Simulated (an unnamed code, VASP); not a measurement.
CaSe: VASP beside the unnamed code

INCAR

```
ALGO     = Normal         # electronic algorithm
EDIFF    = 1E-6           # SCF threshold, eV
ENCUT    = 520            # plane-wave cutoff, eV
GGA      = CA             # functional
ISIF     = 2              # what is computed and relaxed
ISMEAR   = 0              # smearing method
LASPH    = T              # aspherical terms in the spheres
LCHARG   = F              # write CHGCAR
LREAL    = F              # projectors in reciprocal space
LWAVE    = F              # write WAVECAR
NBANDS   = 15             # bands
NELM     = 80             # most SCF steps
PREC     = Accurate       # precision mode
SIGMA    = 0.05           # smearing width, eV
```

The input KPOINTS:

```
k-points
0
Gamma
  10 10 10
```

Contents of POSCAR:

```
CaSe
1.0
    0.0000000000      2.9083142420      3.0537299541
    2.9083142420      0.0000000000      3.0537299541
    2.9083142420      2.9083142420      0.0000000000
Ca Se
1 1
Direct
    0.0000000000      0.0000000000      0.0000000000
    0.5000000000      0.5000000000      0.5000000000
```

Input for the unnamed code:

```yaml
crystal:
  lattice:
    - [0.0, 2.908314242, 3.0537299541]
    - [2.908314242, 0.0, 3.0537299541]
    - [2.908314242, 2.908314242, 0.0]
  atoms:
    - { symbol: Ca, position: [0.0, 0.0, 0.0] }
    - { symbol: Se, position: [0.5, 0.5, 0.5] }
basis:
  ecutwfc: 420
kpoints:
  mp_grid: { grid: [10, 10, 10] }
hamiltonian:
  xc: lda
scf:
  occupations: { method: gaussian, width: 0.05 }
output:
  forces: true
  stress: true
  eigenvalues: true
```

Alike in both runs: task single point; functional LDA; k mesh 10 × 10 × 10; occupations gaussian, width 0.05 eV; no spin polarisation.

|  | VASP | unnamed code |
| --- | --- | --- |
| version | VASP 6.6.1 | unnamed code |
| potentials or method | VASP PAW LDA potentials, release 64 (Ca_sv, Se) | scalar-relativistic, plane waves, PAW |
| plane-wave cutoff (eV) | 520 | 420 |
| valence electrons in the cell | 16 | 26 |

|  | VASP | unnamed code | unnamed code less VASP |
| --- | --- | --- | --- |
| gap on the k mesh at the Fermi level (eV) | 1.85 | 1.87 | +0.017 |
| least direct gap on the mesh (eV) | 2.70 | 2.72 | +0.016 |
| pressure (GPa) | -2.6 | -2.8 | -0.23 |
| traceless stress, the component that is largest in VASP (GPa) | -2.52 | -2.45 | +0.065 |

LDA's correlation is that of Perdew and Zunger in VASP and of Perdew and Wang (1992) in the unnamed code. VASP's potentials hold 16 valence electrons a cell and the unnamed code's 26, so a difference there can come from the potentials and not from the codes.

How long it took:

|  | VASP | unnamed code |
| --- | --- | --- |
| wall time | not given | 2.1 s |
| run on | 1 core | 1 thread |
| processor | Intel Xeon 6975P-C (Granite Rapids) | not recorded |
| launch command | `mpirun -np 1 vasp_std > vasp.out` | `dft run input.yaml --threads 1 --pin off --max-ram 1228MiB --backend cpu --events-out ev --progress --plain --runs-dir out` |

Each run was timed once on a host shared with other jobs, which can slow it. A time includes anything else that the run computed. The unnamed code was a development build. These times show the scale of the cost.
